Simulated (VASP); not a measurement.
CoO:

```
CELL_PARAMETERS angstrom
1.47474 0.85144 2.39012
-1.47474 0.85144 2.39012
0.00000 -1.70288 2.39012
ATOMIC_POSITIONS crystal
Co 0.00000 0.00000 0.00000
O 0.50000 0.50000 0.50000
```

Base run:

* Program: VASP 6.6.1
* Functional: PBE
* Potentials or basis: VASP PAW PBE potentials, release 64 (Co_sv, O)
* Cutoff: 700 eV
* k mesh: 11 × 11 × 11
* Occupations: fermi-dirac, width 0.05 eV
* Spin: collinear spin, ferromagnetic start
* Starting moments: [2.0, 0.0] μB

Its results: pressure 10.2 GPa; net moment 2.71 μB per cell; site moments Co +2.37; O +0.25 μB.

Task: The run is repeated on the same cell with these changes: functional from PBE to r2SCAN; cutoff from 700 eV to 770 eV. What comes out?

Result: Pressure 9.1 GPa; net moment 3.00 μB per cell; site moments Co +2.63; O +0.30 μB.

Caveats: the cell stands under pressure; a cell with one magnetic atom can't hold antiferromagnetic order, which such compounds often take; the PAW data sets were made with another functional, which shifts forces and pressure a little (at least some runs).

Wall times with 2 atoms in the input: PBE single point, 5.2 min; r2SCAN single point, 19 min. They ran on one MPI rank of Intel Xeon Platinum 8259CL (Skylake/Cascade Lake). Launch command: `mpirun -np 1 vasp_std > vasp.out`. Each time covers all that its run computed. The hosts were shared with other jobs.
